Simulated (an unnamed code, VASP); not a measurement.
## One calculation of K, two programs

```
K
1.0
     4.61460    0.00000    0.00000
    -2.30730    3.99636    0.00000
     0.00000    0.00000   15.01218
K
4
Direct
  0.00000 0.00000 0.00000
  0.33333 0.66667 0.75000
  0.00000 0.00000 0.50000
  0.66667 0.33333 0.25000
```

Alike in both runs: functional PBE; dispersion D3(BJ); k mesh 12 × 12 × 4; occupations gaussian, width 0.1 eV; no spin polarisation.

The unnamed code relaxed the structure, and its values are those at the end. VASP's run is a single point on that final structure, the one shown.

```csv
,VASP,unnamed code
version,VASP 6.6.1,unnamed code
potentials or method,"VASP PAW PBE potentials, release 64 (K_sv)","scalar-relativistic, plane waves, PAW"
plane-wave cutoff (eV),520,420
valence electrons in the cell,36,36
```

```csv
,VASP,unnamed code,unnamed code less VASP
gap on the k mesh at the Fermi level (eV),none,none,-
pressure (GPa),0.0,0.0,+0.01
```

A gap of «none» marks a metal or a gap that the smearing closes.

Run times:

- unnamed code: 64 s of wall time on 1 thread of an Intel Xeon Platinum 8488C (Sapphire Rapids), started by `dft run input.yaml --threads 1 --pin off --max-ram 2560MiB --backend cpu --events-out ev --progress --plain --runs-dir out`.

Each time is that of a single run on a host shared with other jobs, which can slow it. The unnamed code's time covers its whole relaxation, of 5 steps. The unnamed code was a development build. These times show the scale of the cost.
